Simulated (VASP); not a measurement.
# CoSn (P6/mmm) in VASP: notebook, part 3 of 3

VASP 6.6.1. The steps go on from the part before.

## 6. Single point, PBEsol (15.90 Å³/atom)

This run uses another cell than the first one, of 15.90 Å³/atom.

INCAR reads:

```
ALGO     = Fast           # electronic algorithm
EDIFF    = 1E-6           # SCF threshold, eV
ENCUT    = 520            # plane-wave cutoff, eV
GGA      = PS             # functional
ISIF     = 2              # what is computed and relaxed
ISMEAR   = 0              # smearing method
LASPH    = T              # aspherical terms in the spheres
LCHARG   = T              # write CHGCAR
LELF     = T              # ELF
LREAL    = F              # projectors in reciprocal space
LVHAR    = T            
LWAVE    = F              # write WAVECAR
NBANDS   = 44             # bands
NELM     = 80             # most SCF steps
PREC     = Accurate       # precision mode
SIGMA    = 0.1            # smearing width, eV
```

KPOINTS reads:

```
k-points
0
Gamma
  12 12 8
```

POSCAR reads:

```
CoSn
1.0
    5.1669878176      0.0000000000      0.0000000000
   -2.5834939088      4.4747427111      0.0000000000
    0.0000000000      0.0000000000      4.1263632287
Co Sn
3 3
Direct
    0.0000000000      0.5000000000      0.0000000000
    0.5000000000      0.5000000000      0.0000000000
    0.5000000000      0.0000000000      0.0000000000
    0.6666666667      0.3333333333      0.5000000000
    0.3333333333      0.6666666667      0.5000000000
    0.0000000000      0.0000000000      0.0000000000
```

Potentials or basis: VASP PAW PBE potentials, release 64 (Co, Sn_d).

On the command line:

```bash
> cat potpaw_PBE.64/Co/POTCAR potpaw_PBE.64/Sn_d/POTCAR > POTCAR
> mpirun -np 1 vasp_std > vasp.out
```

OUTCAR:

```text
EDIFF = 1E-6
   ENCUT = 520
   GGA = PS
   ISIF = 2
   ISMEAR = 0
   LASPH = T
   LREAL = F
   NELM = 80
   PREC = Accurate

 ion  position               nearest neighbor table
   1  0.000  0.500  0.000-   4 2.55   5 2.55   4 2.55   5 2.55   2 2.58   2 2.58   6 2.58   6 2.58
                             3 2.58   3 2.58
   2  0.500  0.500  0.000-   4 2.55   5 2.55   4 2.55   5 2.55   1 2.58   1 2.58   6 2.58   3 2.58
                             3 2.58   6 2.58
   3  0.500  0.000  0.000-   4 2.55   5 2.55   4 2.55   5 2.55   6 2.58   6 2.58   1 2.58   2 2.58
                             2 2.58   1 2.58
   4  0.667  0.333  0.500-   1 2.55   1 2.55   3 2.55   3 2.55   2 2.55   2 2.55   5 2.98   5 2.98
                             5 2.98   6 3.63   6 3.63   6 3.63   6 3.63   6 3.63   6 3.63
   5  0.333  0.667  0.500-   1 2.55   1 2.55   3 2.55   3 2.55   2 2.55   2 2.55   4 2.98   4 2.98
                             4 2.98   6 3.63   6 3.63   6 3.63   6 3.63   6 3.63   6 3.63
   6  0.000  0.000  0.000-   3 2.58   3 2.58   1 2.58   1 2.58   2 2.58   2 2.58   5 3.63   4 3.63
                             5 3.63   4 3.63   4 3.63   5 3.63   5 3.63   4 3.63   5 3.63   5 3.63

  LATTYP: Found a hexagonal cell.
 ALAT       =     5.1669878176
 C/A-ratio  =     0.7986013078

  Lattice vectors:

 A1 = (   5.1669878176,   0.0000000000,   0.0000000000)
 A2 = (  -2.5834939088,   4.4747427111,   0.0000000000)
 A3 = (   0.0000000000,   0.0000000000,   4.1263632287)

Analysis of symmetry for initial positions (statically):
=====================================================================
 Subroutine PRICEL returns:
 Original cell was already a primitive cell.

 Routine SETGRP: Setting up the symmetry group for a
 hexagonal supercell.

 Subroutine GETGRP returns: Found 24 space group operations
 (whereof 24 operations were pure point group operations)
 out of a pool of 24 trial point group operations.

The static configuration has the point symmetry D_6h.

Analysis of symmetry for dynamics (positions and initial velocities):
=====================================================================
 Subroutine PRICEL returns:
 Original cell was already a primitive cell.
[... 138 lines left out ...]
  Fermi-wavevector in a.u.,A,eV,Ry     =   1.469491  2.776935 29.380465  2.159403
  Thomas-Fermi vector in A             =   2.584862
   LORBIT       =      0    0 simple, 1 ext, 2 COOP (PROOUT), +10 PAW based schemes
   GGA     = PS    functional components
   LHFCALC =     F    Hartree Fock is set to
   AEXX    =    0.0000 exact exchange contribution
   IVDW    =     0    specifies the selected vdW correction
   LEPSILON=     F    determine dielectric tensor
   LRPA    =     F    only Hartree local field effects (RPA)
 non-spin polarized calculation
 RMM-DIIS sequential band-by-band and
 Gauss-broadening in eV      SIGMA  =   0.10
  energy-cutoff  :      520.00
  volume of cell :       95.41
 maximum number of plane-waves:      2613
 NGX is ok and might be reduce to    40
   NGX = 19   NGY = 19   NGZ = 15

 number of electron      68.9999980 magnetization

 Free energy of the ion-electron system (eV)
  ---------------------------------------------------
  ext. energy  EPLUGINS =         0.00000000
  ---------------------------------------------------
  free energy    TOTEN  =       -36.93857420 eV

  energy without entropy =      -36.92680830  energy(sigma->0) =      -36.93269125

 E-fermi :  10.6182     XC(G=0): -12.2588

 val. band max:       10.6142412391   @ k =   0.0833   0.0833   0.5000
 cond. band min:      10.6520582394   @ k =   0.2500   0.0000   0.0000
 fundamental gap:      0.0378170003
 Fermi energy:        10.6182250237

 k-point     1 :       0.0000    0.0000    0.0000
  band No.  band energies     occupation
      1     -10.7731      2.00000
      2     -10.6738      2.00000
      3     -10.6738      2.00000
      4     -10.6551      2.00000
      5     -10.6551      2.00000
      6     -10.5922      2.00000
[... 1117 lines left out ...]
     43      15.6759      0.00000
     44      17.5450      0.00000

 [... further k-points ...]
[... 5 lines left out ...]
  --------------------------------------------------------------------------------------
  -------------------------------------------------------------------------------------
  Total        2.8264799      2.8264799      2.7675672     -0.0000000      0.0000000      0.0000000
  in kB       47.4660976     47.4660976     46.4767540     -0.0000000      0.0000000      0.0000000
  external PRESSURE =      47.1363164 kB  Pullay stress =       0.0000000 kB

 VOLUME and BASIS-vectors are now :
 -----------------------------------------------------------------------------
  energy-cutoff  :      520.00
  volume of cell :       95.41
      direct lattice vectors                 reciprocal lattice vectors
     5.166987818  0.000000000  0.000000000     0.193536357  0.111738268  0.000000000
    -2.583493909  4.474742711  0.000000000     0.000000000  0.223476536  0.000000000
     0.000000000  0.000000000  4.126363229     0.000000000  0.000000000  0.242344153

 POSITION                                       TOTAL-FORCE (eV/Angst)
 -----------------------------------------------------------------------------------
     -1.29175      2.23737      0.00000         0.000000      0.000000      0.000000
      1.29175      2.23737      0.00000         0.000000      0.000000      0.000000
      2.58349      0.00000      0.00000         0.000000      0.000000      0.000000
      2.58349      1.49158      2.06318        -0.000000      0.000000      0.000000
     -0.00000      2.98316      2.06318         0.000000      0.000000     -0.000000
      0.00000      0.00000      0.00000         0.000000      0.000000      0.000000
 -----------------------------------------------------------------------------------
    total drift:                               -0.000000      0.000000     -0.000000

  FREE ENERGIE OF THE ION-ELECTRON SYSTEM (eV)
  ---------------------------------------------------
  free  energy   TOTEN  =       -36.9385741997 eV

  energy  without entropy=      -36.9268083004  energy(sigma->0) =      -36.93269125
```

OSZICAR:

```text
N       E                     dE             d eps       ncg     rms          rms(c)
DAV:   1     0.694089595545E+03    0.69409E+03   -0.31258E+04  8476   0.254E+03
DAV:   2     0.696849852037E+02   -0.62440E+03   -0.60472E+03  8360   0.608E+02
DAV:   3    -0.344875858840E+02   -0.10417E+03   -0.10112E+03  8488   0.226E+02
DAV:   4    -0.398849017614E+02   -0.53973E+01   -0.53570E+01  9528   0.580E+01
DAV:   5    -0.400486612709E+02   -0.16376E+00   -0.16370E+00 11436   0.921E+00    0.166E+01
RMM:   6    -0.412392368302E+02   -0.11906E+01   -0.31227E+01  9048   0.383E+01    0.152E+01
RMM:   7    -0.372854536612E+02    0.39538E+01   -0.94960E+00  9186   0.233E+01    0.517E+00
RMM:   8    -0.369323481790E+02    0.35311E+00   -0.96816E-01  9686   0.577E+00    0.790E-01
RMM:   9    -0.369376267511E+02   -0.52786E-02   -0.18957E-01 11728   0.248E+00    0.382E-01
RMM:  10    -0.369382562775E+02   -0.62953E-03   -0.38939E-02 12639   0.114E+00    0.216E-01
RMM:  11    -0.369383565521E+02   -0.10027E-03   -0.92684E-03 12839   0.630E-01    0.129E-01
RMM:  12    -0.369385164464E+02   -0.15989E-03   -0.28649E-03 14068   0.253E-01    0.399E-02
RMM:  13    -0.369385628748E+02   -0.46428E-04   -0.60399E-04 14489   0.116E-01    0.227E-02
RMM:  14    -0.369385715092E+02   -0.86343E-05   -0.12894E-04 14776   0.523E-02    0.171E-02
RMM:  15    -0.369385748415E+02   -0.33323E-05   -0.29436E-05 11954   0.250E-02    0.768E-03
RMM:  16    -0.369385739860E+02    0.85552E-06   -0.14338E-05  8975   0.250E-02    0.422E-03
RMM:  17    -0.369385741997E+02   -0.21370E-06   -0.52030E-06  7053   0.122E-02
   1 F= -.36938574E+02 E0= -.36932691E+02  d E =-.117659E-01
```

Wall time 12 min (1 thread of Intel Xeon 8259CL, shared host); peak memory 0.44 GiB.

What came out:

```yaml
Free_energy: -36.9386 eV
Pressure: 4.7 GPa
Band_gap_on_the_k_mesh: zero (an odd number of electrons rules out a gap without spin polarisation)
```

Levels at points of the mesh, in eV from the Fermi level:
```
           k point  band 30  band 31  band 32  band 33  band 34  band 35  band 36  band 37  band 38  band 39
(0.00, 0.00, 0.00)    -0.47    -0.45    -0.45    -0.42    -0.42     0.57     0.77     1.50     1.50     3.09
(0.50, 0.00, 0.00)    -1.00    -0.67    -0.44    -0.43     0.79     1.10     1.88     1.93     2.85     3.57
(0.00, 0.00, 0.50)    -1.00    -1.00    -0.53    -0.51    -0.51    -0.40    -0.40    -0.20     0.57     1.57
(0.50, 0.00, 0.50)    -1.31    -1.01    -0.72    -0.52    -0.45    -0.42    -0.10     0.45     1.38     4.31
```

Caveat: the cell stands under pressure; the PAW data sets were made with another functional, which shifts forces and pressure a little; spin-orbit coupling is left out, which moves the levels of the heavy elements; the run has no spin polarisation.

## 7. The runs side by side

```tsv
cell	further INCAR settings	gap on the mesh (eV)	pressure (GPa)
a = 5.220, b = 5.220, c = 4.419 Å, angles 90.0, 90.0, 120.0°, 6 atoms	ALGO = Fast; EDIFF = 1e-06; NBANDS = 44	none	-6.9
a = 5.322, b = 5.322, c = 4.250 Å, angles 90.0, 90.0, 120.0°, 6 atoms	ALGO = Fast; EDIFF = 1e-06; NBANDS = 44	none	-7.4
a = 5.388, b = 5.388, c = 4.303 Å, angles 90.0, 90.0, 120.0°, 6 atoms	ALGO = Fast; EDIFF = 1e-07; NBANDS = 44	none	-11.1
a = 5.113, b = 5.113, c = 4.083 Å, angles 90.0, 90.0, 120.0°, 6 atoms	ALGO = Fast; EDIFF = 1e-06; NBANDS = 44	none	10.4
a = 5.167, b = 5.167, c = 4.126 Å, angles 90.0, 90.0, 120.0°, 6 atoms	ALGO = Fast; EDIFF = 1e-06; NBANDS = 44	none	4.7
```

Alike in all rows: task single point; level PBEsol; potentials or basis VASP PAW PBE potentials, release 64 (Co, Sn_d); no spin polarisation; k mesh 12 × 12 × 8; cutoff (eV) 520; smearing gaussian 0.1 eV.

Caveats: the PAW data sets were made with another functional, which shifts forces and pressure a little; spin-orbit coupling is left out, which moves the levels of the heavy elements; the run has no spin polarisation; the cell stands under tension (at least some runs); the cell stands under pressure (at least some runs).

Total energies depend on the potentials used, so only differences within one code and one set of settings carry meaning.
